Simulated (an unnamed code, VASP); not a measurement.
# One calculation of Bi2Te3, two programs

```
Bi Te
1.0
     5.56706    0.00000    0.00000
     0.00000    5.56706    0.00000
     0.00000    0.00000    5.56706
Bi Te
2 3
Direct
  0.00000 0.00000 0.00000
  0.50000 0.50000 0.50000
  0.00000 0.50000 0.50000
  0.50000 0.00000 0.50000
  0.50000 0.50000 0.00000
```

Alike in both runs: task single point; functional PBE; k mesh 4 × 4 × 4; occupations gaussian, width 0.1 eV; no spin polarisation.

|  | VASP | unnamed code |
| --- | --- | --- |
| version | VASP 6.6.1 | unnamed code |
| potentials or method | VASP PAW PBE potentials, release 64 (Bi_d, Te) | scalar-relativistic, plane waves, PAW |
| plane-wave cutoff (eV) | 520 | 420 |
| valence electrons in the cell | 48 | 78 |

|  | VASP | unnamed code | unnamed code less VASP |
| --- | --- | --- | --- |
| gap on the k mesh at the Fermi level (eV) | none | none | - |
| pressure (GPa) | 7.0 | 7.0 | +0.04 |

A gap of «none» marks a metal or a gap that the smearing closes. VASP's potentials hold 48 valence electrons a cell and the unnamed code's 78, so a difference there can come from the potentials and not from the codes.

Neither program's run includes spin-orbit coupling.

How long it took:

- unnamed code: 3.1 s of wall time on 1 thread of an Intel Xeon 6975P-C (Granite Rapids), started by `dft run input.yaml --threads 1 --pin off --max-ram 2048MiB --backend cpu --events-out ev --progress --plain --runs-dir out`.

Each time is that of a single run on a host shared with other jobs, which can slow it. A time includes anything else that the run computed. The unnamed code was a development build. These times show the scale of the cost.
